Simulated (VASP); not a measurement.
SnO: single point with PBE

Crystal: SnO.

```xyz
4
Lattice="3.7986 0.0000 0.0000 0.0000 3.7986 0.0000 0.0000 0.0000 4.8408" Properties=species:S:1:pos:R:3 pbc="T T T"
Sn    1.8993    0.0000    1.1468
Sn    0.0000    1.8993    3.6940
O     0.0000    0.0000    0.0000
O     1.8993    1.8993    0.0000
```

```yaml
Program: VASP 6.6.1
Task: single point
Functional: PBE
Potentials_or_basis: VASP PAW PBE potentials, release 64 (Sn_d, O)
Cutoff: 600 eV
k_mesh: 4 × 4 × 4
Occupations: gaussian, width 0.01 eV
Spin: no spin polarisation
Dipole_correction: no
Further_INCAR_settings: ALGO = Normal; EDIFF = 1e-06; NBANDS = 28
```

* Pressure: 5.1 GPa
* Largest force: 0.586 eV/Å
* Band gap on the k mesh: 0.07 eV (least direct gap 1.98 eV)

Forces on the atoms (eV/Å):
```
Sn   0.000  0.000  0.586
Sn   0.000  0.000 -0.586
O    0.000  0.000  0.000
O    0.000  0.000  0.000
```

Stress tensor (GPa, compression positive):
```
5.47 0.00 0.00
0.00 5.47 0.00
0.00 0.00 4.28
```

Levels at points of the mesh, in eV from the valence-band top:
```csv
k point,band 17,band 18,band 19,band 20,band 21,band 22,band 23,band 24
"(0.00, 0.00, 0.00)",-3.56,-3.26,-3.26,0.00,2.09,4.32,4.70,4.70
"(0.50, 0.00, 0.00)",-4.95,-4.95,-2.75,-2.75,3.18,3.18,5.93,5.93
"(0.50, 0.50, 0.00)",-2.60,-2.60,-1.91,-1.91,0.07,0.07,4.45,4.45
"(0.00, 0.00, 0.50)",-3.28,-3.28,-3.13,-2.28,1.67,2.96,2.96,3.68
"(0.50, 0.00, 0.50)",-4.91,-4.91,-1.78,-1.78,2.56,2.56,5.44,5.44
"(0.50, 0.50, 0.50)",-2.69,-2.69,-2.60,-2.60,2.33,2.33,4.03,4.03
```

It took 33 s on 1 thread of Intel Xeon 8481C, on a shared host, peak memory 0.2 GiB.

Caveat: the cell stands under pressure; semilocal functionals underestimate gaps, and a narrow one can read as zero; spin-orbit coupling is left out, which moves the levels of the heavy elements. A k mesh can miss the band edges.
